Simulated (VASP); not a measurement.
# In3Se (P1) in VASP: further runs, part 2 of 2

VASP 6.6.1. Earlier steps stand in the parts before.

## Step 3: Single point, PBEsol

This run uses another cell than the first one, of 27.38 Å³/atom, 1.005 times its volume.

INCAR reads:

```
ALGO = Normal
EDIFF = 1E-7
ENCUT = 520
GGA = PS
ISIF = 2
ISMEAR = -1
LASPH = True
LCHARG = False
LREAL = False
LWAVE = False
NBANDS = 30
NELM = 100
PREC = Accurate
SIGMA = 0.1
```

KPOINTS reads:

```
k-points
0
Gamma
  3 4 4
```

POSCAR reads:

```
In3Se
1.0
    4.9316500000      0.0724800000      0.1000000000
    0.0724800000      4.7990500000     -0.0125800000
    0.1000000000     -0.0125800000      4.6306800000
In Se
3 1
Direct
    0.9811400000      0.4766200000      0.4776500000
    0.4907600000      0.0066200000      0.5331100000
    0.4889200000      0.5261900000      0.9926200000
    0.0081200000      0.0073100000      0.9822400000
```

Potentials or basis: VASP PAW PBE potentials, release 64 (In_d, Se).

Started as:

```bash
> cat potpaw_PBE.64/In_d/POTCAR potpaw_PBE.64/Se/POTCAR > POTCAR
> mpirun -np 1 vasp_std > vasp.out
```

OUTCAR:

```text
EDIFF = 1E-7
   ENCUT = 520
   GGA = PS
   ISIF = 2
   ISMEAR = -1
   LASPH = True
   LREAL = False
   NELM = 100
   PREC = Accurate

 ion  position               nearest neighbor table
   1  0.981  0.477  0.478-   4 3.20   4 3.26   3 3.31   3 3.33   2 3.35   2 3.36   3 3.38   2 3.46
                             3 3.54   2 3.64
   2  0.491  0.007  0.533-   4 3.10   3 3.15   3 3.27   1 3.35   1 3.36   4 3.36   3 3.40   1 3.46
                             3 3.54   1 3.64
[... 1001 lines left out ...]
  --------------------------------------------------------------------------------------
  -------------------------------------------------------------------------------------
  Total       -1.6212818     -1.1561686     -1.3178704     -0.0767689     -0.1284966     -0.2277072
  in kB      -23.7174115    -16.9133626    -19.2788656     -1.1230376     -1.8797507     -3.3310842
  external PRESSURE =     -19.9698799 kB  Pullay stress =       0.0000000 kB

 VOLUME and BASIS-vectors are now :
 -----------------------------------------------------------------------------
  energy-cutoff  :      520.00
  volume of cell :      109.52
      direct lattice vectors                 reciprocal lattice vectors
     4.931650000  0.072480000  0.100000000     0.202906119 -0.003075997 -0.004390134
     0.072480000  4.799050000 -0.012580000    -0.003075997  0.208422689  0.000632641
     0.100000000 -0.012580000  4.630680000    -0.004390134  0.000632641  0.216047529

 POSITION                                       TOTAL-FORCE (eV/Angst)
 -----------------------------------------------------------------------------------
      4.92095      2.35243      2.30396         0.071374      0.029266     -0.028543
      2.47405      0.06063      2.51765        -0.005167      0.023509     -0.205115
      2.54858      2.54816      4.63878        -0.040394     -0.045608      0.245692
      0.13880      0.02331      4.54916        -0.025813     -0.007167     -0.012034
 -----------------------------------------------------------------------------------
    total drift:                               -0.000526     -0.000000      0.000870

  FREE ENERGIE OF THE ION-ELECTRON SYSTEM (eV)
  ---------------------------------------------------
  free  energy   TOTEN  =       -13.1240353507 eV

  energy  without entropy=      -13.0845190009  energy(sigma->0) =      -13.10427718
```

Run time: 39 s. Hardware: 1 thread of Intel Xeon 6975P-C (Granite Rapids), shared host; peak memory 0.25 GiB.

Results:

* Free energy: -13.1240 eV
* Pressure: -2.0 GPa
* Largest force: 0.253 eV/Å

Forces in eV/Å, atoms in the order of the input:
```
In   0.071  0.029 -0.029
In  -0.005  0.024 -0.205
In  -0.040 -0.046  0.246
Se  -0.026 -0.007 -0.012
```

Stress tensor (GPa, compression positive):
```
-2.37 -0.11 -0.33
-0.11 -1.69 -0.19
-0.33 -0.19 -1.93
```

Levels at points of the mesh, in eV from the Fermi level:
```tsv
k point	band 18	band 19	band 20	band 21	band 22	band 23	band 24	band 25	band 26	band 27
(0.00, 0.00, 0.00)	-3.71	-3.43	-3.23	-2.37	-1.92	0.77	1.06	1.44	3.86	4.17
(0.00, 0.50, 0.00)	-5.09	-2.81	-2.33	-1.87	-0.96	-0.34	0.17	1.21	3.45	3.75
(0.00, 0.00, 0.50)	-5.15	-2.77	-2.48	-1.79	-1.20	-0.19	0.02	1.11	3.19	3.63
(0.00, 0.50, 0.50)	-5.94	-5.54	-2.25	-1.36	-1.02	-0.74	0.84	1.43	1.61	2.01
```

Caveat: the k points lie up to 0.43 Å⁻¹ apart; the PAW data sets were made with another functional, which shifts forces and pressure a little; spin-orbit coupling is left out, which moves the levels of the heavy elements.

## Step 4: Single point, PBEsol

This run uses another cell than the first one, of 27.38 Å³/atom, 1.005 times its volume.

INCAR reads:

```
SYSTEM = In3Se
PREC = Accurate ; ENCUT = 520
EDIFF = 1E-7 ; ISMEAR = -1
SIGMA = 0.1 ; LREAL = .FALSE.
LASPH = .TRUE. ; NELM = 100
ALGO = Normal ; ISIF = 2
LWAVE = .FALSE. ; LCHARG = .TRUE.
GGA = PS ; LELF = .TRUE.
LVHAR = .TRUE. ; NBANDS = 30
```

KPOINTS reads:

```
regular mesh
0
G
  3 4 4
  0 0 0
```

POSCAR: that of step 3 with these lines changed.

```diff
@@ -8,3 +8,3 @@
 Direct
-    0.9811400000      0.4766200000      0.4776500000
+    0.9819516245      0.4766076960      0.4776324395
     0.4907600000      0.0066200000      0.5331100000
```

Started as:

```bash
> cat potpaw_PBE.64/In_d/POTCAR potpaw_PBE.64/Se/POTCAR > POTCAR
> mpirun -np 1 vasp_std > vasp.out
```

Wall time 41 s (1 thread of Intel Xeon 6975P-C (Granite Rapids), shared host); peak memory 0.25 GiB.

The run converged. Its results:

```
Free energy   : -13.1243 eV
Pressure      : -2.0 GPa
Largest force : 0.251 eV/Å
```

Forces in eV/Å, atoms in the order of the input:
```
In   0.063  0.030 -0.028
In  -0.001  0.023 -0.205
In  -0.035 -0.046  0.244
Se  -0.027 -0.007 -0.011
```

Stress tensor (GPa, compression positive):
```
-2.37 -0.11 -0.33
-0.11 -1.69 -0.19
-0.33 -0.19 -1.93
```

Levels at points of the mesh, in eV from the Fermi level:
```csv
k point,band 20,band 21,band 22,band 23,band 24,band 25
"(0.00, 0.00, 0.00)",-3.23,-2.37,-1.92,0.77,1.06,1.44
"(0.00, 0.50, 0.00)",-2.34,-1.87,-0.96,-0.34,0.17,1.21
"(0.00, 0.00, 0.50)",-2.48,-1.79,-1.19,-0.20,0.03,1.10
"(0.00, 0.50, 0.50)",-2.25,-1.36,-1.02,-0.74,0.84,1.43
```

Caveat: the k points lie up to 0.43 Å⁻¹ apart; the PAW data sets were made with another functional, which shifts forces and pressure a little; spin-orbit coupling is left out, which moves the levels of the heavy elements.

## Step 5: Single point, PBEsol

This run uses another cell than the first one, of 27.38 Å³/atom, 1.005 times its volume.

INCAR reads:

```
PREC = Accurate
ENCUT = 520
EDIFF = 1E-6
ISMEAR = -1
SIGMA = 0.1
LREAL = F
LASPH = T
NELM = 60
ALGO = Normal
ISIF = 2
LWAVE = F
LCHARG = F
GGA = PS
NBANDS = 30
```

KPOINTS reads:

```
Automatic mesh
0
Gamma
  3 4 4
```

POSCAR: that of step 4 with these lines changed.

```diff
@@ -8,3 +8,3 @@
 Direct
-    0.9819516245      0.4766076960      0.4776324395
+    0.9803283755      0.4766323040      0.4776675605
     0.4907600000      0.0066200000      0.5331100000
```

Started as:

```bash
> cat potpaw_PBE.64/In_d/POTCAR potpaw_PBE.64/Se/POTCAR > POTCAR
> mpirun -np 1 vasp_std > vasp.out
```

It took 38 s on 1 thread of Intel Xeon 6975P-C (Granite Rapids), shared host; peak memory 0.25 GiB.

It converged, with:

```yaml
Free_energy: -13.1237 eV
Pressure: -2.0 GPa
Largest_force: 0.255 eV/Å
```

Forces in eV/Å, atoms in the order of the input:
```
In   0.080  0.029 -0.029
In  -0.009  0.024 -0.205
In  -0.045 -0.046  0.247
Se  -0.025 -0.007 -0.013
```

Stress tensor (GPa, compression positive):
```
-2.37 -0.11 -0.33
-0.11 -1.68 -0.19
-0.33 -0.19 -1.92
```

Levels at points of the mesh, in eV from the Fermi level:
| k point | band 19 | band 20 | band 21 | band 22 | band 23 | band 24 | band 25 | band 26 |
| --- | --- | --- | --- | --- | --- | --- | --- | --- |
| (0.00, 0.00, 0.00) | -3.42 | -3.23 | -2.37 | -1.92 | 0.77 | 1.06 | 1.44 | 3.86 |
| (0.00, 0.50, 0.00) | -2.81 | -2.33 | -1.87 | -0.97 | -0.33 | 0.17 | 1.21 | 3.45 |
| (0.00, 0.00, 0.50) | -2.77 | -2.48 | -1.79 | -1.20 | -0.19 | 0.02 | 1.11 | 3.19 |
| (0.00, 0.50, 0.50) | -5.54 | -2.25 | -1.36 | -1.02 | -0.74 | 0.83 | 1.43 | 1.61 |

Caveat: the k points lie up to 0.43 Å⁻¹ apart; the PAW data sets were made with another functional, which shifts forces and pressure a little; spin-orbit coupling is left out, which moves the levels of the heavy elements.
